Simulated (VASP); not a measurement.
Write the native input for VASP 6.6.1 that does the following.

| Quantity | Value |
| --- | --- |
| Task | single point |
| Functional | r2SCAN |
| Potentials or basis | VASP PAW PBE potentials, release 64 (In_d, O) |
| Cutoff | 520 eV |
| k mesh | 3 × 4 × 4, shifted |
| Occupations | fermi-dirac, width 0.1 eV |
| Spin | no spin polarisation |
| Dipole correction | no |
| Further INCAR settings | ALGO = Normal; EDIFF = 1e-06; NBANDS = 55 |

The system is In2O3.

```
In O
1.0
     5.83849    0.54761   -0.56609
     0.99679    5.56742    0.28306
     0.24113   -0.51760    4.46272
In O
4 6
Direct
  0.55631 0.57003 0.21827
  0.68731 0.00588 0.15465
  0.94491 0.71364 0.64395
  0.72677 0.28389 0.69080
  0.28077 0.95813 0.13052
  0.00635 0.41177 0.02796
  0.52163 0.92256 0.61782
  0.11261 0.70929 0.15398
  0.11417 0.20108 0.40668
  0.35430 0.70653 0.75793
```

The input as run:

POSCAR

```
In2O3
1.0
    5.8384940000      0.5476060000     -0.5660880000
    0.9967920000      5.5674180000      0.2830620000
    0.2411300000     -0.5176020000      4.4627220000
In O
4 6
Direct
    0.5563060000      0.5700260000      0.2182740000
    0.6873060000      0.0058760000      0.1546490000
    0.9449060000      0.7136440000      0.6439510000
    0.7267660000      0.2838940000      0.6908010000
    0.2807730000      0.9581340000      0.1305190000
    0.0063540000      0.4117710000      0.0279610000
    0.5216340000      0.9225620000      0.6178180000
    0.1126130000      0.7092870000      0.1539790000
    0.1141710000      0.2010770000      0.4066750000
    0.3542980000      0.7065260000      0.7579280000
```

INCAR.step1

```
PREC = Accurate
ENCUT = 520
ISMEAR = -1
SIGMA = 0.1
LREAL = F
LASPH = T
NELM = 80
NBANDS = 55
GGA = PE
ALGO = Normal
EDIFF = 1E-4
LWAVE = T
LCHARG = F
```

INCAR.step2

```
PREC = Accurate
ENCUT = 520
EDIFF = 1E-6
ISMEAR = -1
SIGMA = 0.1
LREAL = F
LASPH = T
NELM = 80
ALGO = Normal
ISIF = 2
LWAVE = F
LCHARG = F
METAGGA = R2SCAN
LMIXTAU = T
NBANDS = 55
ISTART = 1
```

KPOINTS

```
Automatic mesh
0
Gamma
  3 4 4
  0.5 0.5 0.5
```

Potentials or basis: VASP PAW PBE potentials, release 64 (In_d, O).

Run with:

```console
$ cat potpaw_PBE.64/In_d/POTCAR potpaw_PBE.64/O/POTCAR > POTCAR
$ cp INCAR.step1 INCAR
$ mpirun -np 1 vasp_std > vasp.out
$ cp INCAR.step2 INCAR
$ mpirun -np 1 vasp_std > vasp.out
```

Results of the run:

```json
{
 "Pressure": "-1.0 GPa",
 "Largest force": "3.106 eV/Å",
 "Band gap on the k mesh": "0.05 eV (least direct gap 0.33 eV)"
}
```

Caveat: semilocal functionals underestimate gaps, and a narrow one can read as zero; the PAW data sets were made with another functional, which shifts forces and pressure a little; spin-orbit coupling is left out, which moves the levels of the heavy elements.

Wall time 9.8 min on 1 thread of AMD EPYC 9R45 96-Core Processor (Zen 5), on a shared host, peak memory 0.32 GiB.
